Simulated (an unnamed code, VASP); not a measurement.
**Two plane-wave programs on C**

```xyz
2
Lattice="1.2394 0.7101 3.5024 -1.2336 0.6947 3.5035 -0.0104 -1.4221 3.5064" Properties=species:S:1:pos:R:3 pbc="T T T"
C     0.0003   -0.0022    1.7517
C    -0.0049   -0.0151    8.7606
```

Change from the starting cell: all atoms moved at random, sigma 0.4 Å a component, cell strained at random, sigma 0.01; relaxed back.

Alike in both runs: functional r2SCAN; k mesh 12 × 12 × 12; occupations gaussian, width 0.05 eV; no spin polarisation.

The unnamed code relaxed the structure, and its values are those at the end. VASP's run is a single point on that final structure, the one shown.

```csv
,VASP,unnamed code
version,VASP 6.6.1,unnamed code
potentials or method,"VASP PAW PBE potentials, release 64 (C)","scalar-relativistic, plane waves, PAW"
plane-wave cutoff (eV),520,500
valence electrons in the cell,8,8
```

The unnamed code gave:

| Property | Result |
| --- | --- |
| gap on the k mesh at the Fermi level (eV) | 0.38 |
| least direct gap on the mesh (eV) | 0.38 |
| pressure (GPa) | -2.3 |
| rms of the force components (eV/Å) | 0.000 |

Q: Which values does VASP return?

A: gap on the k mesh at the Fermi level (eV): 0.38; least direct gap on the mesh (eV): 0.38; pressure (GPa): -1.6; rms of the force components (eV/Å): 0.003.

VASP's potentials were made for PBE, not for r2SCAN. The functional is the same, so the differences come from potentials, cutoffs and numerics. The unnamed code's warnings: stress scf threshold loose.

Run times:

|  | unnamed code | VASP |
| --- | --- | --- |
| wall time | 71 s | not given |
| run on | 2 threads | 1 core |
| processor | Intel Xeon Platinum 8259CL (Skylake/Cascade Lake) | Intel Xeon 8259CL |
| launch command | `dft run input.yaml --threads 2 --pin off --max-ram 5120MiB --backend cpu --events-out ev --progress --plain --runs-dir out` | `mpirun -np 1 vasp_std > vasp.out` |

Each time is that of a single run on a shared host, so it is rough. The unnamed code's time covers its whole relaxation, of 5 steps. The unnamed code was a development build. These times show the scale of the cost.
